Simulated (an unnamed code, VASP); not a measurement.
SiC in VASP and in the unnamed code

```
C Si
1.0
     3.08300    0.00000    0.00000
    -1.54150    2.66996    0.00000
     0.00000    0.00000   28.00000
C Si
1 1
Direct
  0.33333 0.66667 0.51275
  0.66667 0.33333 0.48725
```

Alike in both runs: task single point; functional r2SCAN; k mesh 9 × 9 × 1; occupations gaussian, width 0.02 eV; no spin polarisation.

```csv
,VASP,unnamed code
version,VASP 6.6.1,unnamed code
potentials or method,"VASP PAW PBE potentials, release 64 (C, Si), cutoff 580 eV","scalar-relativistic, plane waves, PAW"
valence electrons in the cell,8,8
```

The unnamed code gave:

```
gap on the k mesh at the Fermi level (eV) : 0.94
least direct gap on the mesh (eV)         : 1.29
rms of the force components (eV/Å)        : 2.841
```

Problem. Estimate VASP's values.

Solution. gap on the k mesh at the Fermi level (eV): 0.93; least direct gap on the mesh (eV): 1.30; rms of the force components (eV/Å): 2.847.

VASP's potentials were made for PBE, not for r2SCAN. Atom by atom the forces differ by 0.005 eV/Å (rms over components). With one functional, cell and mesh, what is left measures potentials, basis and numerics.

Cost of the runs:

|  | VASP | unnamed code |
| --- | --- | --- |
| wall time | not given | 12 s |
| run on | 1 core | 1 thread |
| processor | Intel Xeon 6975P-C (Granite Rapids) | Arm Neoverse V1 |
| launch command | `mpirun -np 1 vasp_std > vasp.out` | `dft run input.yaml --threads 1 --pin off --max-ram 3072MiB --backend cpu --events-out ev --progress --plain --runs-dir out` |

Each time is that of a single run on a host shared with other jobs, which can slow it. A run may also have computed things that aren't shown. The unnamed code was a development build.
